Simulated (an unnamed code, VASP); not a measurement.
**Two plane-wave programs on ZrB2**

```
CELL_PARAMETERS angstrom
3.16779 0.00000 0.00000
-1.58389 2.74338 0.00000
0.00000 0.00000 3.55147
ATOMIC_POSITIONS crystal
Zr 0.00000 0.00000 0.00000
B 0.33333 0.66667 0.50000
B 0.66667 0.33333 0.50000
```

Alike in both runs: functional r2SCAN; k mesh 21 × 21 × 16; occupations fermi-dirac, width 0.15 eV; no spin polarisation.

The unnamed code relaxed the structure, and its values are those at the end. VASP's run is a single point on that final structure, the one shown.

|  | VASP | unnamed code |
| --- | --- | --- |
| version | VASP 6.6.1 | unnamed code |
| potentials or method | VASP PAW PBE potentials, release 64 (Zr_sv, B) | scalar-relativistic, plane waves, PAW |
| plane-wave cutoff (eV) | 520 | 600 |
| valence electrons in the cell | 18 | 18 |

The unnamed code gave:

* gap on the k mesh at the Fermi level (eV): none
* pressure (GPa): 0.0

Question: Estimate VASP's values.

Answer: gap on the k mesh at the Fermi level (eV): none; pressure (GPa): 0.1.

VASP's potentials were made for PBE, not for r2SCAN. A gap of «none» marks a metal or a gap that the smearing closes. The functional is the same, so the differences come from potentials, cutoffs and numerics.

Time and hardware:

- unnamed code: 30 s of wall time on 4 threads of an Arm Neoverse V1, started by `dft run input.yaml --threads 4 --pin off --max-ram 10240MiB --backend cpu --events-out ev --progress --plain --runs-dir out`.

Each time is that of a single run on a host shared with other jobs, which can slow it. The unnamed code's time covers its whole relaxation, of 4 steps. The unnamed code was a development build.
